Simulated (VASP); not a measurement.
# Ba2ZrS4 (P1) in VASP: single point with PBEsol

Aim: the single point of Ba2ZrS4 with PBEsol.

All numbers are computed with VASP 6.6.1; they aren't measurements. Logs are shortened: lines on timing, memory, paths and dates and some standing lists are left out, and cuts for length are marked.

### 1 The cell of the first run

The typed cell holds 14 atoms: a = 7.765 Å, b = 10.527 Å, c = 6.755 Å, α = 127.60°, β = 109.94°, γ = 93.20°.

### 2 Single point, PBEsol

File INCAR:

```
SYSTEM = Ba2ZrS4
PREC = Accurate
ENCUT = 500
EDIFF = 1E-6
ISMEAR = -1
SIGMA = 0.05
LREAL = .False.
LASPH = .True.
NELM = 120
ALGO = Normal
ISIF = 2
LWAVE = .False.
LCHARG = .False.
GGA = PS
NBANDS = 69
GGA_COMPAT = .False.
```

File KPOINTS:

```
regular mesh
0
Gamma
  4 2 4
  0 0 0
```

File POSCAR:

```
Ba2ZrS4
1.0
   -3.3218054576      4.7695783951      5.1491700919
    3.5436503662     -6.5356190262      7.4533663695
    3.6474169329      3.5684373383     -4.4265862169
Ba Zr S
4 2 8
Direct
    0.8903483400      0.5691525289      0.5227594153
    0.4248618851      0.3061342978      0.5763992498
    0.6101275508      0.8443843221      0.1582990306
    0.2652758289      0.8738104186      0.5052157342
   -0.1050487305      0.0749611377      0.0295611707
   -0.0271691537      0.3475965656     -0.1765875417
    0.0478268138      0.0967634955      0.4661021653
    0.7096963387      0.2184561608      0.3209853998
    0.2416042252      0.5563434601      0.9355853150
    0.6775290176      0.1458468960     -0.2515577889
    0.1337693543      0.3584164807      0.2226488470
    0.6376137477      0.7905780193      0.6688358464
    0.1615874383      0.9462558432      0.9574503801
    0.8371030526      0.5901695040      0.0478400687
```

Potentials or basis: VASP PAW PBE potentials, release 64 (Ba_sv, Zr_sv, S).

Launch:

```sh
$ cat potpaw_PBE.64/Ba_sv/POTCAR potpaw_PBE.64/Zr_sv/POTCAR potpaw_PBE.64/S/POTCAR > POTCAR
$ mpirun -np 1 vasp_std > vasp.out
```

OUTCAR:

```text
SYSTEM = Ba2ZrS4
   PREC = Accurate
   ENCUT = 500
   EDIFF = 1E-6
   ISMEAR = -1
   LREAL = .False.
   LASPH = .True.
   NELM = 120
   ISIF = 2
   GGA = PS

 ion  position               nearest neighbor table
   1  0.890  0.569  0.523-  12 3.05   8 3.07  13 3.07  11 3.19  14 3.24   9 3.25  14 3.59   6 3.88
                             6 4.12   5 4.14   5 4.21   4 4.29   2 4.68
   2  0.425  0.306  0.576-  11 3.03  10 3.04   8 3.10  14 3.11   7 3.13   9 3.13  13 3.16   5 3.75
                             6 3.89   3 4.20   6 4.31   4 4.33   3 4.52   1 4.68
   3  0.610  0.844  0.158-  10 3.03  12 3.08  14 3.13   9 3.19   7 3.22   8 3.33  13 3.75  12 3.76
                             5 3.85   4 4.03   6 4.10   2 4.20   5 4.30   4 4.52   2 4.52   4 4.72
   4  0.265  0.874  0.505-   7 3.05  13 3.08  12 3.10   9 3.13  14 3.18  10 3.29   3 4.03   6 4.17
                             1 4.29   2 4.33   3 4.52   3 4.72
   5  0.895  0.075  0.030-  12 2.45  13 2.56  10 2.59   8 2.60   7 2.63  11 2.65   2 3.75   3 3.85
                             1 4.14   1 4.21   3 4.30
   6  0.973  0.348  0.823-   9 2.48  11 2.48   7 2.55  14 2.57   8 2.62  10 2.72   1 3.88   2 3.89
                             3 4.10   1 4.12   4 4.17   2 4.31
   7  0.048  0.097  0.466-   6 2.55   5 2.63   4 3.05   2 3.13   3 3.22
   8  0.710  0.218  0.321-   5 2.60   6 2.62   1 3.07   2 3.10   3 3.33
   9  0.242  0.556  0.936-   6 2.48   4 3.13   2 3.13   3 3.19   1 3.25
  10  0.678  0.146  0.748-   5 2.59   6 2.72   3 3.03   2 3.04   4 3.29
  11  0.134  0.358  0.223-   6 2.48   5 2.65   2 3.03   1 3.19
  12  0.638  0.791  0.669-   5 2.45   1 3.05   3 3.08   4 3.10   3 3.76
  13  0.162  0.946  0.957-   5 2.56   1 3.07   4 3.08   2 3.16   3 3.75
  14  0.837  0.590  0.048-   6 2.57   2 3.11   3 3.13   4 3.18   1 3.24   1 3.59

  LATTYP: Found a triclinic cell.
 ALAT       =     9.2231222202
 B/A-ratio  =     1.9807758303
 C/A-ratio  =     2.1082610784
 COS(alpha) =     0.0077294745
 COS(beta)  =     0.5631434279
 COS(gamma) =     0.8223076359

  Lattice vectors:

 A1 = (  -3.8692618415,  -1.8023967072,  -8.1759502445)
 A2 = (   3.0999605490,  -3.0035377640, -17.7517065533)
 A3 = ( -18.3551630064,  -5.9720896959,  -2.3495579633)

Analysis of symmetry for initial positions (statically):
=====================================================================
 Subroutine PRICEL returns:
 Original cell was already a primitive cell.

 Routine SETGRP: Setting up the symmetry group for a
 triclinic supercell.

 Subroutine GETGRP returns: Found  1 space group operations
 (whereof  1 operations were pure point group operations)
 out of a pool of  2 trial point group operations.

The static configuration has the point symmetry C_1 .

Analysis of symmetry for dynamics (positions and initial velocities):
=====================================================================
 Subroutine PRICEL returns:
 Original cell was already a primitive cell.

 Routine SETGRP: Setting up the symmetry group for a
 triclinic supercell.

 Subroutine GETGRP returns: Found  1 space group operations
 (whereof  1 operations were pure point group operations)
 out of a pool of  2 trial point group operations.

The dynamic configuration has the point symmetry C_1 .

 Subroutine INISYM returns: Found  1 space group operations
 (whereof  1 operations are pure point group operations),
 and found     1 'primitive' translations

----------------------------------------------------------------------------------------

                                     Primitive cell

  volume of cell :     384.5880

  direct lattice vectors                    reciprocal lattice vectors
    -3.321805458  4.769578395  5.149170092     0.006067819  0.111474640  0.094863652
     3.543650366 -6.535619026  7.453366370     0.102674657 -0.010600726  0.076056184
     3.647416933  3.568437338 -4.426586217     0.179939129  0.111822241  0.012502566

  length of vectors
     7.765128602 10.527318947  6.755150691     0.146500943  0.128214679  0.212223038

  position of ions in fractional coordinates (direct lattice)
     0.890348340  0.569152529  0.522759415
     0.424861885  0.306134298  0.576399250
     0.610127551  0.844384322  0.158299031
     0.265275829  0.873810419  0.505215734
     0.894951269  0.074961138  0.029561171
     0.972830846  0.347596566  0.823412458
     0.047826814  0.096763495  0.466102165
     0.709696339  0.218456161  0.320985400
     0.241604225  0.556343460  0.935585315
     0.677529018  0.145846896  0.748442211
     0.133769354  0.358416481  0.222648847
     0.637613748  0.790578019  0.668835846
     0.161587438  0.946255843  0.957450380
     0.837103053  0.590169504  0.047840069

  ion indices of the primitive-cell ions
   primitive index   ion index
                 1           1
                 2           2
                 3           3
                 4           4
                 5           5
                 6           6
                 7           7
                 8           8
                 9           9
                10          10
                11          11
                12          12
                13          13
                14          14

----------------------------------------------------------------------------------------

 KPOINTS: regular mesh

Automatic generation of k-mesh.
 Grid dimensions read from file:
 generate k-points for:    4    2    4

 Generating k-lattice:

  Cartesian coordinates                     Fractional coordinates (reciprocal lattice)
     0.001516955  0.027868660  0.023715913     0.250000000 -0.000000000  0.000000000
     0.051337329 -0.005300363  0.038028092    -0.000000000  0.500000000  0.000000000
     0.044984782  0.027955560  0.003125641    -0.000000000  0.000000000  0.250000000

  Length of vectors
     0.036625236  0.064107339  0.053055759

  Shift w.r.t. Gamma in fractional coordinates (k-lattice)
     0.000000000  0.000000000  0.000000000

 Subroutine IBZKPT returns following result:
 ===========================================

 Found     20 irreducible k-points:

 Following reciprocal coordinates:
            Coordinates               Weight
  0.000000  0.000000  0.000000      1.000000
  0.250000  0.000000  0.000000      2.000000
  0.500000  0.000000  0.000000      1.000000
  0.000000  0.500000 -0.000000      1.000000
  0.250000  0.500000 -0.000000      2.000000
  0.500000  0.500000  0.000000      1.000000
[... 12 lines left out ...]
  0.250000  0.500000  0.500000      2.000000
  0.500000  0.500000  0.500000      1.000000
   k-points           NKPTS =     20   k-points in BZ     NKDIM =     20   number of bands    NBANDS=     69
   number of dos      NEDOS =    301   number of ions     NIONS =     14
   total plane-waves  NPLWV = 240000
   dimension x,y,z NGX =    60 NGY =   80 NGZ =   50
   dimension x,y,z NGXF=   120 NGYF=  160 NGZF=  100
   ions per type =               4   2   8
   NGX,Y,Z   is equivalent  to a cutoff of  12.85, 12.63, 12.31 a.u.
   NGXF,Y,Z  is equivalent  to a cutoff of  25.69, 25.27, 24.61 a.u.
 SYSTEM =  Ba2ZrS4
   PREC   = accura    normal or accurate (medium, high low for compatibility)
   ISTART =      0    job   : 0-new  1-cont  2-samecut
   ICHARG =      2    charge: 1-file 2-atom 10-const
   ISPIN  =      1    spin polarized calculation?
   LNONCOLLINEAR =      F non collinear calculations
   LSORBIT =      F    spin-orbit coupling
   LASPH  =      T    aspherical Exc in radial PAW
   ENCUT  =  500.0 eV  36.75 Ry    6.06 a.u.  14.16 19.19 12.32*2*pi/ulx,y,z
   NELM   =    120;   NELMIN=  2; NELMDL= -5     # of ELM steps
   EDIFF  = 0.1E-05   stopping-criterion for ELM
   LREAL  =      F    real-space projection
   EDIFFG = 0.1E-04   stopping-criterion for IOM
   NSW    =      0    number of steps for IOM
   IBRION =     -1    ionic relax: 0-MD 1-quasi-New 2-CG
   NFREE  =      0    steps in history (QN), initial steepest desc. (CG)
   ISIF   =      2    stress and relaxation
   ISYM   =      2    0-nonsym 1-usesym 2-fastsym
   POTIM  = 0.5000    time-step for ionic-motion
   TEBEG  =    0.0;   TEEND  =   0.0 temperature during run
   PSTRESS=    0.0 pullay stress
   NELECT =     112.0000    total number of electrons
   NUPDOWN=      -1.0000    fix difference up-down
   EMIN   =  10.00;   EMAX   =-10.00  energy-range for DOS
   EFERMI =   0.00;   METHOD = LEGACY
   ISMEAR =    -1;   SIGMA  =   0.05  broadening in eV -4-tet -1-fermi 0-gaus
   EFERMI_NEDOS =   21; number of points for ismear=-14 and -15
   IALGO  =     38    algorithm
   IMIX   =      4    mixing-type and parameters
     AMIX     =   0.40;   BMIX     =  1.00
     AMIX_MAG =   1.60;   BMIX_MAG =  1.00
  volume/ion in A,a.u.               =      27.47       185.38
  Fermi-wavevector in a.u.,A,eV,Ry     =   1.085131  2.050601 16.020993  1.177510
  Thomas-Fermi vector in A             =   2.221238
   LORBIT       =      0    0 simple, 1 ext, 2 COOP (PROOUT), +10 PAW based schemes
   GGA     = PS    functional components
   LHFCALC =     F    Hartree Fock is set to
   AEXX    =    0.0000 exact exchange contribution
   IVDW    =     0    specifies the selected vdW correction
   LEPSILON=     F    determine dielectric tensor
   LRPA    =     F    only Hartree local field effects (RPA)
 non-spin polarized calculation
  energy-cutoff  :      500.00
  volume of cell :      384.59
 maximum number of plane-waves:      9790
 NGX is ok and might be reduce to    60

 number of electron     111.9999999 magnetization

 Free energy of the ion-electron system (eV)
  ---------------------------------------------------
  ext. energy  EPLUGINS =         0.00000000
  ---------------------------------------------------
  free energy    TOTEN  =       -88.19457090 eV

  energy without entropy =      -88.19457090  energy(sigma->0) =      -88.19457090

 E-fermi :   3.8597     XC(G=0):  -9.2342

 val. band max:        2.8965941351   @ k =   0.0000   0.5000  -0.0000
 cond. band min:       4.8788569487   @ k =   0.5000   0.5000   0.5000
 fundamental gap:      1.9822628136
 Fermi energy:         3.8596809133

 k-point     1 :       0.0000    0.0000    0.0000
  band No.  band energies     occupation
      1     -45.6198      2.00000
      2     -45.5389      2.00000
      3     -23.7379      2.00000
      4     -23.7195      2.00000
      5     -23.6531      2.00000
      6     -23.6408      2.00000
[... 60 lines left out ...]
     67       7.0656      0.00000
     68       7.3207      0.00000

 k-point     2 :       0.2500    0.0000    0.0000
  band No.  band energies     occupation
      1     -45.6198      2.00000
      2     -45.5389      2.00000
      3     -23.7378      2.00000
      4     -23.7200      2.00000
      5     -23.6552      2.00000
      6     -23.6403      2.00000
[... 60 lines left out ...]
     67       7.1414      0.00000
     68       7.2606      0.00000

 k-point     3 :       0.5000    0.0000    0.0000
  band No.  band energies     occupation
      1     -45.6198      2.00000
      2     -45.5389      2.00000
      3     -23.7378      2.00000
      4     -23.7206      2.00000
      5     -23.6569      2.00000
      6     -23.6401      2.00000
[... 1196 lines left out ...]
     67       7.2141      0.00000
     68       7.3235      0.00000

 k-point    20 :       0.5000    0.5000    0.5000
  band No.  band energies     occupation
      1     -45.6198      2.00000
      2     -45.5390      2.00000
      3     -23.7383      2.00000
      4     -23.7203      2.00000
      5     -23.6576      2.00000
      6     -23.6361      2.00000
[... 60 lines left out ...]
     67       7.3135      0.00000
     68       7.3971      0.00000
 [bands above 68 left out]

------------------------ aborting loop because EDIFF is reached ----------------------------------------

  FORCE on cell =-STRESS in cart. coord.  units (eV):
  Direction    XX          YY          ZZ          XY          YZ          ZX
  --------------------------------------------------------------------------------------
  -------------------------------------------------------------------------------------
  Total        1.5067335      1.4326764      1.3764243     -0.1716850      0.0812856      0.0557497
  in kB        6.2769881      5.9684694      5.7341253     -0.7152326      0.3386324      0.2322508
  external PRESSURE =       5.9931943 kB  Pullay stress =       0.0000000 kB

 VOLUME and BASIS-vectors are now :
 -----------------------------------------------------------------------------
  energy-cutoff  :      500.00
  volume of cell :      384.59
      direct lattice vectors                 reciprocal lattice vectors
    -3.321805458  4.769578395  5.149170092     0.006067819  0.111474640  0.094863652
     3.543650366 -6.535619026  7.453366370     0.102674657 -0.010600726  0.076056184
     3.647416933  3.568437338 -4.426586217     0.179939129  0.111822241  0.012502566

 POSITION                                       TOTAL-FORCE (eV/Angst)
 -----------------------------------------------------------------------------------
      0.96604      2.39226      6.51262        -0.018691     -0.007846     -0.011546
      1.77589      2.08248      1.91794         0.032606     -0.001355     -0.000388
      1.54286     -2.04364      8.73443        -0.016514     -0.017905     -0.032215
      4.05802     -2.64281      5.64240         0.019542      0.004962      0.003934
     -2.59940      3.88411      5.03611         0.005709     -0.008146     -0.001054
      1.00353      5.30653      3.95513        -0.008008      0.006863     -0.001120
      1.88409      1.25896     -1.09576         0.033255     -0.033352      0.002633
     -0.41257      3.10262      3.86171        -0.043669      0.016587     -0.002443
      4.58139      0.85488      1.24924        -0.006338      0.007253     -0.028123
      0.99609      4.94910      1.26272         0.045013      0.064491      0.000939
      1.63784     -0.90994      2.37464        -0.033598     -0.038975      0.032838
      3.12303      0.26093      6.21499        -0.015809     -0.022517      0.019427
      6.30866     -1.99706      3.64660         0.025245      0.017045      0.000791
     -0.51485      0.30622      8.49737        -0.018742      0.012895      0.016327
 -----------------------------------------------------------------------------------
    total drift:                               -0.000169      0.000443      0.000025

  FREE ENERGIE OF THE ION-ELECTRON SYSTEM (eV)
  ---------------------------------------------------
  free  energy   TOTEN  =       -88.1945709029 eV

  energy  without entropy=      -88.1945709011  energy(sigma->0) =      -88.19457090
```

It took 28 min on 1 thread of Intel Xeon 8259CL, shared host; peak memory 0.79 GiB.

Results:

- Free energy: -88.1946 eV
- Pressure: 0.6 GPa
- Largest force: 0.079 eV/Å
- Band gap on the k mesh: 1.98 eV (least direct gap 2.01 eV)

Forces on the atoms (eV/Å):
```
Ba  -0.019 -0.008 -0.012
Ba   0.033 -0.001  0.000
Ba  -0.017 -0.018 -0.032
Ba   0.020  0.005  0.004
Zr   0.006 -0.008 -0.001
Zr  -0.008  0.007 -0.001
S    0.033 -0.033  0.003
S   -0.044  0.017 -0.002
S   -0.006  0.007 -0.028
S    0.045  0.064  0.001
S   -0.034 -0.039  0.033
S   -0.016 -0.023  0.019
S    0.025  0.017  0.001
S   -0.019  0.013  0.016
```

Caveat: the PAW data sets were made with another functional, which shifts forces and pressure a little; spin-orbit coupling is left out, which moves the levels of the heavy elements. A k mesh can miss the band edges.
